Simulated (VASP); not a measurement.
Write the native input for VASP 6.6.1 that does the following.

- Task: relaxation of cell and atoms
- Functional: PBE
- Potentials or basis: VASP PAW PBE potentials, release 64 (Al, Ga_d, P)
- Cutoff: 600 eV
- k mesh: 12 × 12 × 8
- Occupations: gaussian, width 0.1 eV
- Spin: no spin polarisation
- Dipole correction: no
- Further INCAR settings: ALGO = Normal; EDIFF = 1e-06; IBRION = 2; EDIFFG = -0.01; NSW = 100; ISIF = 3

The structure of Al2GaP3 lies in POSCAR:

```
Al2GaP3
1.0
    4.8317809094      0.0000000000      0.0000000000
   -2.4158904547      4.1844450131      0.0000000000
    0.0000000000      0.0000000000      5.3031475072
Al Ga P
2 1 3
Direct
    0.3333333333      0.6666666667      0.9174714431
    0.6666666667      0.3333333333      0.0825285569
    0.0000000000      0.0000000000      0.0000000000
    0.5000000000      0.0000000000      0.5000000000
    0.0000000000      0.5000000000      0.5000000000
    0.5000000000      0.5000000000      0.5000000000
```

The cell was generated, and may not be a known phase.

The input as run:

INCAR

```
PREC = Accurate
ENCUT = 600
EDIFF = 1E-6
ISMEAR = 0
SIGMA = 0.1
LREAL = False
LASPH = True
NELM = 100
ALGO = Normal
ISIF = 3
LWAVE = False
LCHARG = False
GGA = PE
IBRION = 2
NSW = 100
EDIFFG = -0.01
```

KPOINTS

```
regular mesh
0
Gamma
  12 12 8
```

Potentials or basis: VASP PAW PBE potentials, release 64 (Al, Ga_d, P).

Launch:

```console
$ cat potpaw_PBE.64/Al/POTCAR potpaw_PBE.64/Ga_d/POTCAR potpaw_PBE.64/P/POTCAR > POTCAR
$ mpirun -np 1 vasp_std > vasp.out
```

It gave:

```yaml
Relaxed_volume: 16.85 Å³/atom
Relaxed_cell: a = 4.942 Å, b = 4.942 Å, c = 4.778 Å, α = 90.00°, β = 90.00°, γ = 120.00°
Space_group_after_relaxing_to_0.1_Å: P6/mmm (No. 191)
Energy_gained_by_relaxing: 18.1 meV/atom
Ionic_steps: 38
Pressure_after_relaxing: 0.0 GPa
Largest_force_after_relaxing: 0.004 eV/Å
Band_gap_on_the_k_mesh: zero (bands 17 and 18 overlap by 2.47 eV)
```

Run time: 49 min on 1 thread of AMD EPYC 9R45 96-Core Processor (Zen 5), on a shared host, peak memory 0.51 GiB.
